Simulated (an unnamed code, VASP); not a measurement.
**Two plane-wave programs on OsBrCl**

INCAR

```
SYSTEM = OsBrCl
PREC = Accurate
ENCUT = 520
EDIFF = 1E-6
ISMEAR = 0
SIGMA = 0.01
LREAL = .FALSE.
LASPH = .TRUE.
NELM = 100
ALGO = Normal
ISIF = 2
LWAVE = .FALSE.
LCHARG = .FALSE.
LDIPOL = .TRUE.
IDIPOL = 3
DIPOL = 0.5 0.5 0.296
GGA = PE
NBANDS = 18
```

Contents of KPOINTS:

```
regular mesh
0
G
  12 12 1
  0 0 0
```

POSCAR

```
OsBrCl
1.0
    3.5406920211      0.0000000000      0.0000000000
   -1.7703460106      3.0663292372      0.0000000000
    0.0000000000      0.0000000000     30.3612913624
Os Cl Br
1 1 1
Direct
    0.3333333333      0.6666666667      0.2897904375
    0.6666666667      0.3333333333      0.3504258588
    0.6666666667      0.3333333333      0.2490739410
```

Input for the unnamed code:

```yaml
crystal:
  lattice:
    - [3.5406920211, 0.0, 0.0]
    - [-1.7703460106, 3.0663292372, 0.0]
    - [0.0, 0.0, 30.3612913624]
  atoms:
    - { symbol: Os, position: [0.3333333333, 0.6666666667, 0.2897904375] }
    - { symbol: Cl, position: [0.6666666667, 0.3333333333, 0.3504258588] }
    - { symbol: Br, position: [0.6666666667, 0.3333333333, 0.249073941] }
  periodic: [true, true, false]
kpoints:
  mp_grid: { grid: [12, 12, 1] }
  band_path:
    path:
      - [0.0, 0.0, 0.0]
      - [0.5, 0.0, 0.0]
      - [0.3333333333, 0.3333333333, 0.0]
      - [0.0, 0.5, 0.0]
      - [0.45, 0.1, 0.0]
    npoints: 1
hamiltonian:
  xc: pbe
scf:
  occupations: { method: fixed }
  n_extra_bands: 4
output:
  forces: true
  stress: true
  eigenvalues: true
```

Alike in both runs: task single point; functional PBE; k mesh 12 × 12 × 1; no spin polarisation.

|  | VASP | unnamed code |
| --- | --- | --- |
| version | VASP 6.6.1 | unnamed code |
| potentials or method | VASP PAW PBE potentials, release 64 (Os, Cl, Br) | plane waves, PAW |
| plane-wave cutoff (eV) | 520 | 420 |
| occupations | gaussian, width 0.01 eV | fixed |
| valence electrons in the cell | 22 | 30 |

The unnamed code gave:

| Quantity | Value |
| --- | --- |
| gap on the k mesh at the Fermi level (eV) | 0.35 |
| rms of the force components (eV/Å) | 0.064 |

Problem. Which values does VASP return?

Solution. gap on the k mesh at the Fermi level (eV): 0.35; rms of the force components (eV/Å): 0.079.

Atom by atom the forces differ by 0.033 eV/Å (rms over components). VASP's potentials hold 22 valence electrons a cell and the unnamed code's 30, so a difference there can come from the potentials and not from the codes.

Spin-orbit coupling is off throughout.

Run times:

- unnamed code: 16 s of wall time on 2 threads of an Arm Neoverse N1, started by `dft run input.yaml --threads 2 --pin off --max-ram 2764MiB --backend cpu --events-out ev --progress --plain --runs-dir out`.

Each time is that of a single run on a shared host, so it is rough. A run may also have computed things that aren't shown. The unnamed code was a development build.
